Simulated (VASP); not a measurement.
Input of a VASP 6.6.1 run:

Contents of INCAR:

```
SYSTEM = InAs
PREC = Accurate
ENCUT = 500
EDIFF = 1E-6
ISMEAR = 0
SIGMA = 0.05
LREAL = .FALSE.
LASPH = .TRUE.
NELM = 120
ALGO = Normal
ISIF = 2
LWAVE = .FALSE.
LCHARG = .TRUE.
GGA = PE
LELF = .TRUE.
LVHAR = .TRUE.
NBANDS = 16
GGA_COMPAT = .FALSE.
```

The input KPOINTS:

```
Automatic mesh
0
G
  14 14 14
  0 0 0
```

File POSCAR:

```
InAs
1.0
    0.0000000000      2.9640256725      2.9640256725
    2.9640256725      0.0000000000      2.9640256725
    2.9640256725      2.9640256725      0.0000000000
In As
1 1
Direct
    0.0000000000      0.0000000000      0.0000000000
    0.2500000000      0.2500000000      0.2500000000
```

Potentials or basis: VASP PAW PBE potentials, release 64 (In_d, As).

The run is started by

```console
$ cat potpaw_PBE.64/In_d/POTCAR potpaw_PBE.64/As/POTCAR > POTCAR
$ mpirun -np 1 vasp_std > vasp.out
```

**Question.** Estimate the pressure.

**Answer.** 8.5 GPa.

**Question.** What does it give for the band gap on the k mesh?

**Answer.** 0.11 eV.

Caveat: the cell stands under pressure; semilocal functionals underestimate gaps, and a narrow one can read as zero; spin-orbit coupling is left out, which moves the levels of the heavy elements.

Run time: the PBE single point behind this (2 atoms in its input) needed 56 s on one MPI rank of Intel Xeon (Emerald Rapids). The host was shared with other jobs, which can slow a run.
